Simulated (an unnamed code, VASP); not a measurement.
B13P10: VASP beside the unnamed code

```xyz
23
Lattice="6.1900 0.1995 -0.1739 0.1906 6.9935 -0.1168 -0.1699 -0.1484 6.9833" Properties=species:S:1:pos:R:3 pbc="T T T"
P     4.5957    4.2434    1.5972
P     4.4566    0.0190    1.5391
P     5.7745    6.5769    3.3939
P     3.4971    5.0893    5.9484
P     3.9567    0.7655    4.5316
P     2.5183    3.1154    4.1630
P     1.1848    0.3276    6.5167
P     0.5425    5.1533    6.5877
P     1.6721    2.3704    2.1807
P     4.5965    2.2545    0.5211
B     4.8098    2.2061    5.4943
B     5.4121    4.5512    3.3460
B     1.1337    3.3169    5.5212
B     5.1290    5.5442    0.2582
B     0.3386    1.6777    5.4243
B     4.2362    3.8561    4.6570
B     2.3118    1.2494    3.6500
B     2.9714    3.2936    1.0524
B     2.7497    6.6874    5.1929
B     2.2523    4.2071   -0.1714
B     1.0627    0.3155    4.4483
B     5.8382    3.2746    4.5594
B     0.6888    3.5030    3.4662
```

Alike in both runs: functional PBE; k mesh 4 × 3 × 3; occupations gaussian, width 0.1 eV; no spin polarisation.

The unnamed code relaxed the structure, and its values are those at the end. VASP's run is a single point on that final structure, the one shown.

|  | VASP | unnamed code |
| --- | --- | --- |
| version | VASP 6.6.1 | unnamed code |
| potentials or method | VASP PAW PBE potentials, release 64 (P, B) | scalar-relativistic, plane waves, PAW |
| plane-wave cutoff (eV) | 520 | 420 |
| valence electrons in the cell | 89 | 89 |

|  | VASP | unnamed code | unnamed code less VASP |
| --- | --- | --- | --- |
| gap on the k mesh at the Fermi level (eV) | none | none | - |
| rms of the force components (eV/Å) | 0.016 | 0.008 | -0.0081 |

A gap of «none» marks a metal or a gap that the smearing closes.

Run times:

- unnamed code: 8.7 min of wall time on 2 threads of an Intel Xeon at 2.5 GHz (Skylake/Cascade Lake), started by `dft run input.yaml --threads 2 --pin off --max-ram 5120MiB --backend cpu --events-out ev --progress --plain --runs-dir out`.

Each time is that of a single run on a host shared with other jobs, which can slow it. The unnamed code's time covers its whole relaxation, of 12 steps. The unnamed code was a development build. These times show the scale of the cost.
